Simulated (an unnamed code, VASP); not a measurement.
Two plane-wave programs on Hf3N4

```
Hf N
1.0
    -3.22259    3.22259    3.22259
     3.22259   -3.22259    3.22259
     3.22259    3.22259   -3.22259
Hf N
6 8
Cartesian
  2.4169 0.0000 1.6113
  1.6113 2.4169 0.0000
  0.8056 0.0000 4.8339
  4.8339 0.8056 0.0000
  0.0000 1.6113 2.4169
  0.0000 4.8339 0.8056
  0.4722 0.4722 0.4722
  -1.1391 1.1391 4.3617
  -0.4722 2.7504 0.4722
  4.3617 -1.1391 1.1391
  0.4722 -0.4722 2.7504
  2.0835 2.0835 2.0835
  2.7504 0.4722 -0.4722
  1.1391 4.3617 -1.1391
```

Alike in both runs: task relaxation of the atoms; functional PBEsol; k mesh 6 × 6 × 6; occupations gaussian, width 0.02 eV; no spin polarisation.

```csv
,VASP,unnamed code
version,VASP 6.6.1,unnamed code
potentials or method,"VASP PAW PBE potentials, release 64 (Hf_pv, N)","scalar-relativistic, plane waves, PAW"
plane-wave cutoff (eV),520,420
valence electrons in the cell,100,196
```

VASP gave:

```
gap on the k mesh at the Fermi level, each at its own relaxed structure (eV) : 1.15
```

Task: Which values does the unnamed code return?

Result: gap on the k mesh at the Fermi level, each at its own relaxed structure (eV): 1.14.

VASP's potentials were made for PBE, not for PBEsol. VASP's potentials hold 100 valence electrons a cell and the unnamed code's 196, so a difference there can come from the potentials and not from the codes. The unnamed code's warnings: stress scf threshold loose.

Neither program's run includes spin-orbit coupling.

How long it took:

- unnamed code: 14 s of wall time on 4 threads of a virtual AMD Turin (Zen 5), started by `dft run input.yaml --threads 4 --pin off --max-ram 10240MiB --backend cpu --events-out ev --progress --plain --runs-dir out`.

Each run was timed once on a host shared with other jobs, which can slow it. The unnamed code's time covers its whole relaxation, of 4 steps. The unnamed code was a development build. These times show the scale of the cost.
